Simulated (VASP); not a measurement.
# BN (P6_3/mmc) in VASP: a series of runs

The runs below take BN through single point, with LDA.

Everything below comes from runs of VASP 6.6.1. Logs are shortened: lines on timing, memory, paths and dates and some standing lists are left out, and cuts for length are marked.

## 1. The cell of the first run

It takes space group P6_3/mmc (No. 194, hexagonal). Conventional cell: a = 2.498 Å, b = 2.498 Å, c = 6.636 Å, α = 90.00°, β = 90.00°, γ = 120.00°. Within 1.9 Å of B (site symmetry -6m2) lie 3 N at 1.44 Å. Within 1.9 Å of N (site symmetry -6m2) lie 3 B at 1.44 Å.

## 2. Single point, LDA

File INCAR:

```
SYSTEM = BN
ALGO = Normal ; EDIFF = 1E-6
ENCUT = 600 ; GGA = CA
GGA_COMPAT = .False. ; ISIF = 2
ISMEAR = 0 ; LASPH = .True.
LCHARG = .False. ; LREAL = .False.
LWAVE = .False. ; NBANDS = 16
NELM = 120 ; PREC = Accurate
SIGMA = 0.1
```

File KPOINTS:

```
k-points
0
Gamma
  9 9 4
  0 0 0
```

File POSCAR:

```
BN
1.0
    2.4982400000      0.0000000000      0.0000000000
   -1.2491200000      2.1635393048      0.0000000000
    0.0000000000      0.0000000000      6.6357000000
B N
2 2
Direct
    0.3333333333      0.6666666667      0.2500000000
    0.6666666667      0.3333333333      0.7500000000
    0.3333333333      0.6666666667      0.7500000000
    0.6666666667      0.3333333333      0.2500000000
```

Potentials or basis: VASP PAW LDA potentials, release 64 (B, N).

Command:

```console
> cat potpaw_LDA.64/B/POTCAR potpaw_LDA.64/N/POTCAR > POTCAR
> mpirun -np 1 vasp_std > vasp.out
```

OUTCAR:

```text
SYSTEM = BN
   EDIFF = 1E-6
   ENCUT = 600
   GGA = CA
   ISIF = 2
   ISMEAR = 0
   LASPH = .True.
   LREAL = .False.
   NELM = 120
   PREC = Accurate

 ion  position               nearest neighbor table
   1  0.333  0.667  0.250-   4 1.44   4 1.44   4 1.44
   2  0.667  0.333  0.750-   3 1.44   3 1.44   3 1.44
   3  0.333  0.667  0.750-   2 1.44   2 1.44   2 1.44
   4  0.667  0.333  0.250-   1 1.44   1 1.44   1 1.44

  LATTYP: Found a hexagonal cell.
 ALAT       =     2.4982400000
 C/A-ratio  =     2.6561499296

  Lattice vectors:

 A1 = (   2.4982400000,   0.0000000000,   0.0000000000)
 A2 = (  -1.2491200000,   2.1635393048,   0.0000000000)
 A3 = (   0.0000000000,   0.0000000000,   6.6357000000)

Analysis of symmetry for initial positions (statically):
=====================================================================
 Subroutine PRICEL returns:
 Original cell was already a primitive cell.

 Routine SETGRP: Setting up the symmetry group for a
 hexagonal supercell.

 Subroutine GETGRP returns: Found 24 space group operations
 (whereof 12 operations were pure point group operations)
 out of a pool of 24 trial point group operations.

The static configuration has the point symmetry D_3d.
 The point group associated with its full space group is D_6h.

Analysis of symmetry for dynamics (positions and initial velocities):
=====================================================================
 Subroutine PRICEL returns:
 Original cell was already a primitive cell.

 Routine SETGRP: Setting up the symmetry group for a
 hexagonal supercell.

 Subroutine GETGRP returns: Found 24 space group operations
 (whereof 12 operations were pure point group operations)
 out of a pool of 24 trial point group operations.

The dynamic configuration has the point symmetry D_3d.
 The point group associated with its full space group is D_6h.

 Subroutine INISYM returns: Found 24 space group operations
 (whereof 12 operations are pure point group operations),
 and found     1 'primitive' translations

----------------------------------------------------------------------------------------

                                     Primitive cell

  volume of cell :      35.8662

  direct lattice vectors                    reciprocal lattice vectors
     2.498240000  0.000000000  0.000000000     0.400281798  0.231102804  0.000000000
    -1.249120000  2.163539305  0.000000000     0.000000000  0.462205608  0.000000000
     0.000000000  0.000000000  6.635700000     0.000000000  0.000000000  0.150700002

  length of vectors
     2.498240000  2.498240000  6.635700000     0.462205608  0.462205608  0.150700002

  position of ions in fractional coordinates (direct lattice)
     0.333333333  0.666666667  0.250000000
     0.666666667  0.333333333  0.750000000
     0.333333333  0.666666667  0.750000000
     0.666666667  0.333333333  0.250000000

  ion indices of the primitive-cell ions
   primitive index   ion index
                 1           1
                 2           2
                 3           3
                 4           4

----------------------------------------------------------------------------------------

 KPOINTS: k-points

Automatic generation of k-mesh.
 Grid dimensions read from file:
 generate k-points for:    9    9    4

 Generating k-lattice:

  Cartesian coordinates                     Fractional coordinates (reciprocal lattice)
     0.044475755  0.025678089  0.000000000     0.111111111 -0.000000000  0.000000000
     0.000000000  0.051356179  0.000000000     0.000000000  0.111111111  0.000000000
     0.000000000  0.000000000  0.037675000     0.000000000  0.000000000  0.250000000

  Length of vectors
     0.051356179  0.051356179  0.037675000

  Shift w.r.t. Gamma in fractional coordinates (k-lattice)
     0.000000000  0.000000000  0.000000000

 Subroutine IBZKPT returns following result:
 ===========================================

 Found     36 irreducible k-points:

 Following reciprocal coordinates:
            Coordinates               Weight
  0.000000  0.000000  0.000000      1.000000
  0.111111  0.000000  0.000000      6.000000
  0.222222  0.000000  0.000000      6.000000
  0.333333  0.000000  0.000000      6.000000
  0.444444  0.000000  0.000000      6.000000
  0.111111  0.111111  0.000000      6.000000
[... 16 lines left out ...]
  0.333333  0.222222  0.250000     24.000000
  0.333333  0.333333  0.250000      4.000000
 [... further k-points ...]
   k-points           NKPTS =     36   k-points in BZ     NKDIM =     36   number of bands    NBANDS=     16
   number of dos      NEDOS =    301   number of ions     NIONS =      4
   total plane-waves  NPLWV =  21600
   dimension x,y,z NGX =    20 NGY =   20 NGZ =   54
   dimension x,y,z NGXF=    40 NGYF=   40 NGZF=  108
   ions per type =               2   2
   NGX,Y,Z   is equivalent  to a cutoff of  13.31, 13.31, 13.53 a.u.
   NGXF,Y,Z  is equivalent  to a cutoff of  26.62, 26.62, 27.06 a.u.
 SYSTEM =  BN
   PREC   = accura    normal or accurate (medium, high low for compatibility)
   ISTART =      0    job   : 0-new  1-cont  2-samecut
   ICHARG =      2    charge: 1-file 2-atom 10-const
   ISPIN  =      1    spin polarized calculation?
   LNONCOLLINEAR =      F non collinear calculations
   LSORBIT =      F    spin-orbit coupling
   LASPH  =      T    aspherical Exc in radial PAW
   ENCUT  =  600.0 eV  44.10 Ry    6.64 a.u.   4.99  4.99 13.25*2*pi/ulx,y,z
   NELM   =    120;   NELMIN=  2; NELMDL= -5     # of ELM steps
   EDIFF  = 0.1E-05   stopping-criterion for ELM
   LREAL  =      F    real-space projection
   EDIFFG = 0.1E-04   stopping-criterion for IOM
   NSW    =      0    number of steps for IOM
   IBRION =     -1    ionic relax: 0-MD 1-quasi-New 2-CG
   NFREE  =      0    steps in history (QN), initial steepest desc. (CG)
   ISIF   =      2    stress and relaxation
   ISYM   =      2    0-nonsym 1-usesym 2-fastsym
   POTIM  = 0.5000    time-step for ionic-motion
   TEBEG  =    0.0;   TEEND  =   0.0 temperature during run
   PSTRESS=    0.0 pullay stress
   NELECT =      16.0000    total number of electrons
   NUPDOWN=      -1.0000    fix difference up-down
   EMIN   =  10.00;   EMAX   =-10.00  energy-range for DOS
   EFERMI =   0.00;   METHOD = LEGACY
   ISMEAR =     0;   SIGMA  =   0.10  broadening in eV -4-tet -1-fermi 0-gaus
   EFERMI_NEDOS =   21; number of points for ismear=-14 and -15
   IALGO  =     38    algorithm
   IMIX   =      4    mixing-type and parameters
     AMIX     =   0.40;   BMIX     =  1.00
     AMIX_MAG =   1.60;   BMIX_MAG =  1.00
  volume/ion in A,a.u.               =       8.97        60.51
  Fermi-wavevector in a.u.,A,eV,Ry     =   1.250891  2.363842 21.289433  1.564729
  Thomas-Fermi vector in A             =   2.384864
   LORBIT       =      0    0 simple, 1 ext, 2 COOP (PROOUT), +10 PAW based schemes
   GGA     = CA    functional components
   LHFCALC =     F    Hartree Fock is set to
   AEXX    =    0.0000 exact exchange contribution
   IVDW    =     0    specifies the selected vdW correction
   LEPSILON=     F    determine dielectric tensor
   LRPA    =     F    only Hartree local field effects (RPA)
 non-spin polarized calculation
 Gauss-broadening in eV      SIGMA  =   0.10
  energy-cutoff  :      600.00
  volume of cell :       35.87
 maximum number of plane-waves:      1224
 NGX is ok and might be reduce to    20

 number of electron      16.0000002 magnetization

 Free energy of the ion-electron system (eV)
  ---------------------------------------------------
  ext. energy  EPLUGINS =         0.00000000
  ---------------------------------------------------
  free energy    TOTEN  =       -38.58187506 eV

  energy without entropy =      -38.58187506  energy(sigma->0) =      -38.58187506

 E-fermi :   2.6451     XC(G=0): -10.5395

 val. band max:        2.1811718413   @ k =   0.3333   0.3333   0.5000
 cond. band min:       6.3963018490   @ k =   0.4444   0.1111   0.0000
 fundamental gap:      4.2151300077
 Fermi energy:         2.6451144192

 k-point     1 :       0.0000    0.0000    0.0000
  band No.  band energies     occupation
      1     -15.4491      2.00000
      2     -15.1331      2.00000
      3      -4.1868      2.00000
      4      -1.9677      2.00000
      5       0.8477      2.00000
      6       0.8477      2.00000
[... 8 lines left out ...]
     15      14.6282      0.00000
     16      15.1161      0.00000

 k-point     2 :       0.1111    0.0000    0.0000
  band No.  band energies     occupation
      1     -15.2067      2.00000
      2     -14.8995      2.00000
      3      -3.8515      2.00000
      4      -1.6678      2.00000
      5      -0.0969      2.00000
      6      -0.0635      2.00000
[... 8 lines left out ...]
     15      14.8275      0.00000
     16      15.3785      0.00000

 k-point     3 :       0.2222    0.0000    0.0000
  band No.  band energies     occupation
      1     -14.5030      2.00000
      2     -14.2233      2.00000
      3      -2.8680      2.00000
      4      -2.2776      2.00000
      5      -2.2225      2.00000
      6      -0.8026      2.00000
[... 8 lines left out ...]
     15      17.3015      0.00000
     16      17.3447      0.00000

 k-point     4 :       0.3333    0.0000    0.0000
  band No.  band energies     occupation
      1     -13.4424      2.00000
      2     -13.2158      2.00000
      3      -4.6831      2.00000
      4      -4.5982      2.00000
      5      -1.4293      2.00000
      6      -1.3665      2.00000
[... 8 lines left out ...]
     15      17.7487      0.00000
     16      20.6788      0.00000
[... 324 lines left out ...]
 k-point    22 :       0.2222    0.2222    0.2500
  band No.  band energies     occupation
      1     -12.8376      2.00000
      2     -12.7002      2.00000
      3      -4.8469      2.00000
      4      -4.8371      2.00000
      5      -3.0715      2.00000
      6      -3.0343      2.00000
[... 8 lines left out ...]
     15      16.5886      0.00000
     16      18.0021      0.00000

 k-point    23 :       0.3333    0.2222    0.2500
  band No.  band energies     occupation
      1     -11.9325      2.00000
      2     -11.8655      2.00000
      3      -5.9998      2.00000
      4      -5.9377      2.00000
      5      -3.9199      2.00000
      6      -3.8729      2.00000
[... 8 lines left out ...]
     15      17.6081      0.00000
     16      18.9483      0.00000

 k-point    24 :       0.3333    0.3333    0.2500
  band No.  band energies     occupation
      1     -11.5514      2.00000
      2     -11.5514      2.00000
      3      -5.8696      2.00000
      4      -5.7505      2.00000
      5      -4.8782      2.00000
      6      -4.8782      2.00000
[... 8 lines left out ...]
     15      19.0999      0.00000
     16      19.8090      0.00000

 [... further k-points ...]

------------------------ aborting loop because EDIFF is reached ----------------------------------------

  FORCE on cell =-STRESS in cart. coord.  units (eV):
  Direction    XX          YY          ZZ          XY          YZ          ZX
  --------------------------------------------------------------------------------------
  -------------------------------------------------------------------------------------
  Total       -0.8046912     -0.8046912     -0.1802843      0.0000000      0.0000000     -0.0000000
  in kB      -35.9462953    -35.9462953     -8.0534642      0.0000000      0.0000000     -0.0000000
  external PRESSURE =     -26.6486849 kB  Pullay stress =       0.0000000 kB

 VOLUME and BASIS-vectors are now :
 -----------------------------------------------------------------------------
  energy-cutoff  :      600.00
  volume of cell :       35.87
      direct lattice vectors                 reciprocal lattice vectors
     2.498240000  0.000000000  0.000000000     0.400281798  0.231102804  0.000000000
    -1.249120000  2.163539305  0.000000000     0.000000000  0.462205608  0.000000000
     0.000000000  0.000000000  6.635700000     0.000000000  0.000000000  0.150700002

 POSITION                                       TOTAL-FORCE (eV/Angst)
 -----------------------------------------------------------------------------------
     -0.00000      1.44236      1.65892         0.000000     -0.000000      0.000000
      1.24912      0.72118      4.97677        -0.000000      0.000000      0.000000
     -0.00000      1.44236      4.97677        -0.000000      0.000000      0.000000
      1.24912      0.72118      1.65892         0.000000     -0.000000      0.000000
 -----------------------------------------------------------------------------------
    total drift:                                0.000000     -0.000000      0.000000

  FREE ENERGIE OF THE ION-ELECTRON SYSTEM (eV)
  ---------------------------------------------------
  free  energy   TOTEN  =       -38.5818750635 eV

  energy  without entropy=      -38.5818750635  energy(sigma->0) =      -38.58187506
```

Wall time 19 s (1 thread of Intel Xeon 8481C, shared host); peak memory 0.14 GiB.

Results:

```
Free energy            : -38.5819 eV
Pressure               : -2.7 GPa
Band gap on the k mesh : 4.22 eV (least direct gap 4.51 eV)
```

Stress tensor (GPa, compression positive):
```
-3.59  0.00  0.00
 0.00 -3.59  0.00
 0.00  0.00 -0.81
```

Levels at points of the mesh, in eV from the valence-band top:
```csv
k point,band 4,band 5,band 6,band 7,band 8,band 9,band 10,band 11,band 12,band 13
"(0.00, 0.00, 0.00)",-4.15,-1.33,-1.33,-1.30,-1.30,4.94,10.06,11.49,11.49,11.61
"(0.00, 0.00, 0.50)",-5.39,-1.31,-1.31,-1.31,-1.31,7.37,7.37,11.55,11.55,11.55
```

A k mesh can miss the band edges. LDA gaps usually lie below the measured ones, often by a third to a half.

## 3. Single point, LDA

This run uses another cell than the first one, of 6.90 Å³/atom.

File INCAR:

```
SYSTEM = BN
PREC = Accurate
ENCUT = 600
EDIFF = 1E-6
ISMEAR = 0
SIGMA = 0.02
LREAL = .False.
LASPH = .True.
NELM = 120
ALGO = Normal
ISIF = 2
LWAVE = .False.
LCHARG = .False.
GGA = CA
NBANDS = 16
GGA_COMPAT = .False.
```

File KPOINTS:

```
regular mesh
0
Gamma
  18 18 8
  0 0 0
```

File POSCAR:

```
BN
1.0
    2.4612471678      0.0000000000      0.0000000000
   -1.2306235839      2.1315025723      0.0000000000
    0.0000000000      0.0000000000      5.2632252503
B N
2 2
Direct
    0.3333333333      0.6666666667      0.2500000000
    0.6666666667      0.3333333333      0.7500000000
    0.3333333333      0.6666666667      0.7500000000
    0.6666666667      0.3333333333      0.2500000000
```

Potentials or basis: VASP PAW LDA potentials, release 64 (B, N).

Command:

```console
> cat potpaw_LDA.64/B/POTCAR potpaw_LDA.64/N/POTCAR > POTCAR
> mpirun -np 1 vasp_std > vasp.out
```

Run time: 82 s. Hardware: 1 thread of Intel Xeon 8481C, shared host; peak memory 0.19 GiB.

It converged, with:

| Item | Value |
| --- | --- |
| Free energy | -38.2790 eV |
| Pressure | 19.2 GPa |
| Band gap on the k mesh | 3.71 eV (least direct gap 4.20 eV) |

Stress tensor (GPa, compression positive):
```
19.50  0.00  0.00
 0.00 19.50  0.00
 0.00  0.00 18.54
```

Levels at points of the mesh, in eV from the valence-band top:
```tsv
k point	band 4	band 5	band 6	band 7	band 8	band 9	band 10	band 11	band 12	band 13
(0.00, 0.00, 0.00)	-2.60	-1.72	-1.72	-1.44	-1.44	7.28	11.23	11.23	11.87	11.87
(0.50, 0.00, 0.00)	-9.23	-4.75	-4.32	-3.08	-0.42	3.97	7.05	9.59	10.28	14.02
(0.00, 0.00, 0.50)	-5.86	-1.58	-1.58	-1.58	-1.58	10.80	10.80	11.53	11.53	11.53
(0.50, 0.00, 0.50)	-9.50	-4.54	-4.54	-1.33	-1.33	4.34	4.34	10.23	10.23	15.08
```

Caveat: the cell stands under pressure.

## 4. Single point, LDA

This run uses another cell than the first one, of 7.24 Å³/atom.

File INCAR:

```
SYSTEM = BN
  PREC = Accurate
  ENCUT = 600
  EDIFF = 1E-6
  ISMEAR = 0
  SIGMA = 0.02
  LREAL = .FALSE.
  LASPH = .TRUE.
  NELM = 120
  ALGO = Normal
  ISIF = 2
  LWAVE = .FALSE.
  LCHARG = .TRUE.
  LELF = .TRUE.
  LVHAR = .TRUE.
  NBANDS = 16
  GGA_COMPAT = .FALSE.
```

File KPOINTS:

```
Automatic mesh
0
G
  18 18 8
  0 0 0
```

File POSCAR:

```
BN
1.0
    2.4690802830      0.0000000000      0.0000000000
   -1.2345401415      2.1382862491      0.0000000000
    0.0000000000      0.0000000000      5.4833792783
B N
2 2
Direct
    0.3333333333      0.6666666667      0.2500000000
    0.6666666667      0.3333333333      0.7500000000
    0.3333333333      0.6666666667      0.7500000000
    0.6666666667      0.3333333333      0.2500000000
```

Command:

```console
> cat potpaw_LDA.64/B/POTCAR potpaw_LDA.64/N/POTCAR > POTCAR
> mpirun -np 1 vasp_std > vasp.out
```

Wall time 2 min (1 thread of Intel Xeon 8481C, shared host); peak memory 0.2 GiB.

The run converged. Its results:

```
Free energy            : -38.4102 eV
Pressure               : 12.9 GPa
Band gap on the k mesh : 3.80 eV (least direct gap 4.18 eV)
```

Stress tensor (GPa, compression positive):
```
13.19  0.00  0.00
 0.00 13.19  0.00
 0.00  0.00 12.21
```

Levels at points of the mesh, in eV from the valence-band top:
```tsv
k point	band 6	band 7	band 8	band 9	band 10	band 11
(0.00, 0.00, 0.00)	-1.56	-1.36	-1.36	6.75	11.36	11.36
(0.50, 0.00, 0.00)	-4.23	-2.66	-0.30	3.92	6.72	9.78
(0.00, 0.00, 0.50)	-1.46	-1.46	-1.46	10.17	10.17	11.60
(0.50, 0.00, 0.50)	-4.39	-1.21	-1.21	4.42	4.42	10.25
```

Caveat: the cell stands under pressure.

## 5. The runs side by side

```tsv
cell	k mesh	smearing	gap on the mesh (eV)	pressure (GPa)
a = 2.498, b = 2.498, c = 6.636 Å, angles 90.0, 90.0, 120.0°, 4 atoms	9 × 9 × 4	gaussian 0.1 eV	4.22	-2.7
a = 2.461, b = 2.461, c = 5.263 Å, angles 90.0, 90.0, 120.0°, 4 atoms	18 × 18 × 8	gaussian 0.02 eV	3.71	19.2
a = 2.469, b = 2.469, c = 5.483 Å, angles 90.0, 90.0, 120.0°, 4 atoms	18 × 18 × 8	gaussian 0.02 eV	3.80	12.9
```

Alike in all rows: task single point; level LDA; potentials or basis VASP PAW LDA potentials, release 64 (B, N); no spin polarisation; cutoff (eV) 600.

Caveats: the cell stands under pressure (at least some runs).

Absolute energies hang on the potentials; compare differences alone.
